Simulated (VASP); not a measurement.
Here is a VASP 6.6.1 calculation.

The input INCAR:

```
SYSTEM = CsSc
PREC = Accurate
ENCUT = 520
EDIFF = 1E-6
ISMEAR = 0
SIGMA = 0.1
LREAL = .False.
LASPH = .True.
NELM = 60
ALGO = Fast
ISIF = 2
LWAVE = .False.
LCHARG = .False.
GGA = PE
NBANDS = 28
```

KPOINTS

```
regular mesh
0
Gamma
  8 12 4
  0 0 0
```

The input POSCAR:

```
CsSc
1.0
    5.5623953551      0.0000000000      0.0000000000
    0.0000000000      3.6277724542      0.0000000000
    0.0000000000      0.0000000000     11.2393320248
Cs Sc
2 2
Direct
    0.7500000000      0.0000000000      0.7026338098
    0.2500000000      0.0000000000      0.2973661902
    0.7500000000      0.5000000000      0.0369760993
    0.2500000000      0.5000000000      0.9630239007
```

Potentials or basis: VASP PAW PBE potentials, release 64 (Cs_sv, Sc_sv).

Run with:

```console
$ cat potpaw_PBE.64/Cs_sv/POTCAR potpaw_PBE.64/Sc_sv/POTCAR > POTCAR
$ mpirun -np 1 vasp_std > vasp.out
```

Q: Estimate the band gap on the k mesh.

A: Zero (bands 20 and 21 overlap by 0.14 eV).

Q: Estimate the largest force.

A: 0.006 eV/Å.

Q: Estimate the pressure.

A: 0.0 GPa.

Forces on the atoms (eV/Å):
```
Cs   0.000  0.000 -0.006
Cs   0.000  0.000  0.006
Sc   0.000  0.000  0.004
Sc   0.000  0.000 -0.004
```

Caveat: spin-orbit coupling is left out, which moves the levels of the heavy elements.

Time and hardware: the PBE single point behind this (4 atoms in its input) took 14 min on one MPI rank of Intel Xeon Platinum 8488C (Sapphire Rapids). The host was shared with other jobs, which can slow a run.
